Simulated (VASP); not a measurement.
# Ir (Im-3m) in VASP: single point with r2SCAN

Aim: the single point of Ir with r2SCAN.

Program: VASP 6.6.1. These are calculated values, not measurements. Logs are shortened: lines on timing, memory, paths and dates and some standing lists are left out, and cuts for length are marked.

## Step 1: The cell of the first run

The structure is cubic, space group Im-3m (No. 229). The conventional cell has a = 3.087 Å, b = 3.087 Å, c = 3.087 Å, α = 90.00°, β = 90.00°, γ = 90.00°. Within 3.5 Å of Ir (site symmetry m-3m) lie 14 Ir at 2.67 to 3.09 Å.

This isn't the form of Ir at room conditions, which is fcc.

## Step 2: Single point, r2SCAN

Contents of POSCAR:

```
Ir
1.0
   -1.5436694646      1.5436694646      1.5436694646
    1.5436694646     -1.5436694646      1.5436694646
    1.5436694646      1.5436694646     -1.5436694646
Ir
1
Direct
    0.0000000000      0.0000000000      0.0000000000
```

Contents of INCAR.step1:

```
ALGO = Normal
EDIFF = 1E-5
ENCUT = 550
GGA = PE
GGA_COMPAT = False
ISMEAR = 0
LASPH = True
LCHARG = False
LREAL = False
LWAVE = True
NBANDS = 10
NELM = 120
PREC = Accurate
SIGMA = 0.1
```

Contents of INCAR.step2:

```
ALGO = Normal
EDIFF = 1E-6
ENCUT = 550
GGA_COMPAT = False
ISIF = 2
ISMEAR = 0
ISTART = 1
LASPH = True
LCHARG = False
LMIXTAU = True
LREAL = False
LWAVE = False
METAGGA = R2SCAN
NBANDS = 10
NELM = 120
PREC = Accurate
SIGMA = 0.1
```

Contents of KPOINTS:

```
k-points
0
Gamma
  10 10 10
```

Potentials or basis: VASP PAW PBE potentials, release 64 (Ir).

Launch:

```console
cat potpaw_PBE.64/Ir/POTCAR > POTCAR
cp INCAR.step1 INCAR
mpirun -np 1 vasp_std > vasp.out
cp INCAR.step2 INCAR
mpirun -np 1 vasp_std > vasp.out
```

OUTCAR:

```text
EDIFF = 1E-6
   ENCUT = 550
   ISIF = 2
   ISMEAR = 0
   ISTART = 1
   LASPH = True
   LREAL = False
   METAGGA = R2SCAN
   NELM = 120
   PREC = Accurate

 ion  position               nearest neighbor table
   1  0.000  0.000  0.000-

  LATTYP: Found a body centered cubic cell.
 ALAT       =     3.0873389292

  Lattice vectors:

 A1 = (  -1.5436694646,   1.5436694646,   1.5436694646)
 A2 = (   1.5436694646,  -1.5436694646,   1.5436694646)
 A3 = (   1.5436694646,   1.5436694646,  -1.5436694646)

Analysis of symmetry for initial positions (statically):
=====================================================================
 Subroutine PRICEL returns:
 Original cell was already a primitive cell.

 Routine SETGRP: Setting up the symmetry group for a
 body centered cubic supercell.

 Subroutine GETGRP returns: Found 48 space group operations
 (whereof 48 operations were pure point group operations)
 out of a pool of 48 trial point group operations.

The static configuration has the point symmetry O_h .

Analysis of symmetry for dynamics (positions and initial velocities):
=====================================================================
 Subroutine PRICEL returns:
 Original cell was already a primitive cell.

 Routine SETGRP: Setting up the symmetry group for a
 body centered cubic supercell.

 Subroutine GETGRP returns: Found 48 space group operations
 (whereof 48 operations were pure point group operations)
 out of a pool of 48 trial point group operations.

The dynamic configuration has the point symmetry O_h .

 Subroutine INISYM returns: Found 48 space group operations
 (whereof 48 operations are pure point group operations),
 and found     1 'primitive' translations

----------------------------------------------------------------------------------------

                                     Primitive cell

  volume of cell :      14.7137

  direct lattice vectors                    reciprocal lattice vectors
    -1.543669465  1.543669465  1.543669465     0.000000000  0.323903537  0.323903537
     1.543669465 -1.543669465  1.543669465     0.323903537  0.000000000  0.323903537
     1.543669465  1.543669465 -1.543669465     0.323903537  0.323903537  0.000000000

  length of vectors
     2.673713943  2.673713943  2.673713943     0.458068775  0.458068775  0.458068775

  position of ions in fractional coordinates (direct lattice)
     0.000000000  0.000000000  0.000000000

  ion indices of the primitive-cell ions
   primitive index   ion index
                 1           1

----------------------------------------------------------------------------------------

 KPOINTS: k-points

Automatic generation of k-mesh.
 Grid dimensions read from file:
 generate k-points for:   10   10   10

 Generating k-lattice:

  Cartesian coordinates                     Fractional coordinates (reciprocal lattice)
     0.000000000  0.032390354  0.032390354     0.100000000  0.000000000  0.000000000
     0.032390354  0.000000000  0.032390354     0.000000000  0.100000000  0.000000000
     0.032390354  0.032390354  0.000000000     0.000000000  0.000000000  0.100000000

  Length of vectors
     0.045806878  0.045806878  0.045806878

  Shift w.r.t. Gamma in fractional coordinates (k-lattice)
     0.000000000  0.000000000  0.000000000

 Subroutine IBZKPT returns following result:
 ===========================================

 Found     47 irreducible k-points:

 Following reciprocal coordinates:
            Coordinates               Weight
  0.000000  0.000000  0.000000      1.000000
  0.100000  0.000000  0.000000     12.000000
  0.200000  0.000000  0.000000     12.000000
  0.300000  0.000000  0.000000     12.000000
  0.400000  0.000000  0.000000     12.000000
  0.500000  0.000000  0.000000      6.000000
[... 16 lines left out ...]
  0.300000  0.300000  0.100000      8.000000
 -0.300000  0.300000  0.100000     24.000000
 [... further k-points ...]
   k-points           NKPTS =     47   k-points in BZ     NKDIM =     47   number of bands    NBANDS=     10
   number of dos      NEDOS =    301   number of ions     NIONS =      1
   total plane-waves  NPLWV =   8000
   dimension x,y,z NGX =    20 NGY =   20 NGZ =   20
   dimension x,y,z NGXF=    40 NGYF=   40 NGZF=   40
   ions per type =               1
   NGX,Y,Z   is equivalent  to a cutoff of  12.44, 12.44, 12.44 a.u.
   NGXF,Y,Z  is equivalent  to a cutoff of  24.87, 24.87, 24.87 a.u.
 SYSTEM =  unknown system
   PREC   = accura    normal or accurate (medium, high low for compatibility)
   ISTART =      1    job   : 0-new  1-cont  2-samecut
   ICHARG =      0    charge: 1-file 2-atom 10-const
   ISPIN  =      1    spin polarized calculation?
   LNONCOLLINEAR =      F non collinear calculations
   LSORBIT =      F    spin-orbit coupling
   LASPH  =      T    aspherical Exc in radial PAW
   ENCUT  =  550.0 eV  40.42 Ry    6.36 a.u.   5.11  5.11  5.11*2*pi/ulx,y,z
   NELM   =    120;   NELMIN=  2; NELMDL=  0     # of ELM steps
   EDIFF  = 0.1E-05   stopping-criterion for ELM
   LREAL  =      F    real-space projection
   EDIFFG = 0.1E-04   stopping-criterion for IOM
   NSW    =      0    number of steps for IOM
   IBRION =     -1    ionic relax: 0-MD 1-quasi-New 2-CG
   NFREE  =      0    steps in history (QN), initial steepest desc. (CG)
   ISIF   =      2    stress and relaxation
   ISYM   =      2    0-nonsym 1-usesym 2-fastsym
   POTIM  = 0.5000    time-step for ionic-motion
   TEBEG  =    0.0;   TEEND  =   0.0 temperature during run
   PSTRESS=    0.0 pullay stress
   NELECT =       9.0000    total number of electrons
   NUPDOWN=      -1.0000    fix difference up-down
   EMIN   =  10.00;   EMAX   =-10.00  energy-range for DOS
   EFERMI =   0.00;   METHOD = LEGACY
   ISMEAR =     0;   SIGMA  =   0.10  broadening in eV -4-tet -1-fermi 0-gaus
   EFERMI_NEDOS =   21; number of points for ismear=-14 and -15
   IALGO  =     38    algorithm
   IMIX   =      4    mixing-type and parameters
     AMIX     =   0.40;   BMIX     =  1.00
     AMIX_MAG =   1.60;   BMIX_MAG =  1.00
  volume/ion in A,a.u.               =      14.71        99.29
  Fermi-wavevector in a.u.,A,eV,Ry     =   1.389680  2.626114 26.275700  1.931209
  Thomas-Fermi vector in A             =   2.513687
   LORBIT       =      0    0 simple, 1 ext, 2 COOP (PROOUT), +10 PAW based schemes
   METAGGA = R2SCAN    functional components
   LHFCALC =     F    Hartree Fock is set to
   AEXX    =    0.0000 exact exchange contribution
   IVDW    =     0    specifies the selected vdW correction
   LEPSILON=     F    determine dielectric tensor
   LRPA    =     F    only Hartree local field effects (RPA)
 non-spin polarized calculation
 Gauss-broadening in eV      SIGMA  =   0.10
  energy-cutoff  :      550.00
  volume of cell :       14.71
 maximum number of plane-waves:       445
   NGX = 11   NGY = 11   NGZ = 11

 number of electron       9.0000001 magnetization

 Free energy of the ion-electron system (eV)
  ---------------------------------------------------
  ext. energy  EPLUGINS =         0.00000000
  ---------------------------------------------------
  free energy    TOTEN  =       -51.69980455 eV

  energy without entropy =      -51.68545036  energy(sigma->0) =      -51.69262746

 E-fermi :   9.2671     XC(G=0): -15.0321

 val. band max:        9.2593399403   @ k =  -0.2000   0.2000   0.1000
 cond. band min:       9.2683017585   @ k =   0.3000   0.2000   0.1000
 fundamental gap:      0.0089618182
 Fermi energy:         9.2671369942

 k-point     1 :       0.0000    0.0000    0.0000
  band No.  band energies     occupation
      1      -1.5676      2.00000
      2       5.6443      2.00000
      3       5.6443      2.00000
      4       5.6443      2.00000
      5       8.7054      2.00000
      6       8.7054      2.00000
      7      27.1913      0.00000
      8      27.1913      0.00000
      9      27.1913      0.00000
     10      38.2726      0.00000

 k-point     2 :       0.1000    0.0000    0.0000
  band No.  band energies     occupation
      1      -1.1021      2.00000
      2       5.4352      2.00000
      3       5.6246      2.00000
      4       6.0562      2.00000
      5       8.4455      2.00000
      6       8.7219      2.00000
      7      27.4083      0.00000
      8      27.6746      0.00000
      9      27.9104      0.00000
     10      35.3048      0.00000

 k-point     3 :       0.2000    0.0000    0.0000
  band No.  band energies     occupation
      1       0.1241      2.00000
      2       4.9242      2.00000
      3       5.5128      2.00000
      4       7.2328      2.00000
      5       8.1499      2.00000
      6       8.7939      2.00000
      7      27.0881      0.00000
      8      27.1871      0.00000
      9      29.8937      0.00000
     10      33.7896      0.00000

 k-point     4 :       0.3000    0.0000    0.0000
  band No.  band energies     occupation
      1       1.3665      2.00000
      2       4.3524      2.00000
      3       5.8653      2.00000
      4       8.3090      2.00000
      5       8.9446      1.99999
      6       8.9638      1.99998
      7      23.6265      0.00000
      8      25.3370      0.00000
      9      31.7485      0.00000
     10      32.6718      0.00000

 k-point     5 :       0.4000    0.0000    0.0000
  band No.  band energies     occupation
      1       1.6888      2.00000
      2       3.9288      2.00000
      3       7.5724      2.00000
      4       8.7080      2.00000
      5       9.1246      1.95619
      6      10.7468      0.00000
      7      19.6120      0.00000
      8      23.7019      0.00000
      9      28.3731      0.00000
     10      35.4148      0.00000

 k-point     6 :       0.5000    0.0000    0.0000
  band No.  band energies     occupation
      1       1.6495      2.00000
      2       3.7748      2.00000
      3       8.5470      2.00000
      4       9.2095      1.58515
      5       9.2864      0.78571
      6      11.5879      0.00000
      7      17.5498      0.00000
      8      23.0819      0.00000
      9      26.9740      0.00000
     10      35.3545      0.00000
[... 183 lines left out ...]
 k-point    21 :       0.3000    0.2000    0.1000
  band No.  band energies     occupation
      1       3.2537      2.00000
      2       4.0815      2.00000
      3       5.7236      2.00000
      4       8.9659      1.99998
      5       9.2683      0.98686
      6      15.4108      0.00000
      7      17.1787      0.00000
      8      21.6214      0.00000
      9      24.0673      0.00000
     10      34.6155      0.00000

 k-point    22 :      -0.2000    0.2000    0.1000
  band No.  band energies     occupation
      1       0.5544      2.00000
      2       5.2964      2.00000
      3       5.6008      2.00000
      4       7.1126      2.00000
      5       7.2624      2.00000
      6       9.2593      1.08780
      7      27.1966      0.00000
      8      27.6124      0.00000
      9      30.1292      0.00000
     10      31.3644      0.00000

 k-point    23 :       0.3000    0.3000    0.1000
  band No.  band energies     occupation
      1       3.4010      2.00000
      2       4.9582      2.00000
      3       4.9582      2.00000
      4       9.1928      1.70698
      5       9.1928      1.70698
      6      15.6947      0.00000
      7      18.7575      0.00000
      8      18.7575      0.00000
      9      24.2003      0.00000
     10      35.6910      0.00000

 k-point    24 :      -0.3000    0.3000    0.1000
  band No.  band energies     occupation
      1       1.7884      2.00000
      2       4.7611      2.00000
      3       5.5197      2.00000
      4       7.6434      2.00000
      5       8.8502      2.00000
      6       9.4690      0.00430
      7      23.5517      0.00000
      8      26.2113      0.00000
      9      30.1249      0.00000
     10      33.1758      0.00000

 [... further k-points ...]

------------------------ aborting loop because EDIFF is reached ----------------------------------------

  FORCE on cell =-STRESS in cart. coord.  units (eV):
  Direction    XX          YY          ZZ          XY          YZ          ZX
  --------------------------------------------------------------------------------------
  -------------------------------------------------------------------------------------
  Total        0.2146599      0.2146599      0.2146599      0.0000000      0.0000000     -0.0000000
  in kB       23.3743028     23.3743028     23.3743028      0.0000000      0.0000000     -0.0000000
  external PRESSURE =      23.3743028 kB  Pullay stress =       0.0000000 kB

 VOLUME and BASIS-vectors are now :
 -----------------------------------------------------------------------------
  energy-cutoff  :      550.00
  volume of cell :       14.71
      direct lattice vectors                 reciprocal lattice vectors
    -1.543669465  1.543669465  1.543669465     0.000000000  0.323903537  0.323903537
     1.543669465 -1.543669465  1.543669465     0.323903537  0.000000000  0.323903537
     1.543669465  1.543669465 -1.543669465     0.323903537  0.323903537  0.000000000

 POSITION                                       TOTAL-FORCE (eV/Angst)
 -----------------------------------------------------------------------------------
      0.00000      0.00000      0.00000        -0.000000      0.000000      0.000000
 -----------------------------------------------------------------------------------
    total drift:                                0.000000     -0.000000      0.000000

  FREE ENERGIE OF THE ION-ELECTRON SYSTEM (eV)
  ---------------------------------------------------
  free  energy   TOTEN  =       -51.6998045528 eV

  energy  without entropy=      -51.6854503573  energy(sigma->0) =      -51.69262746
```

Run time: 40 s. Hardware: 1 thread of Intel Xeon 8481C, shared host; peak memory 0.13 GiB.

What came out:

```yaml
Free_energy: -51.6998 eV
Pressure: 2.3 GPa
Band_gap_on_the_k_mesh: zero (an odd number of electrons rules out a gap without spin polarisation)
```

Caveat: the PAW data sets were made with another functional, which shifts forces and pressure a little; spin-orbit coupling is left out, which moves the levels of the heavy elements.
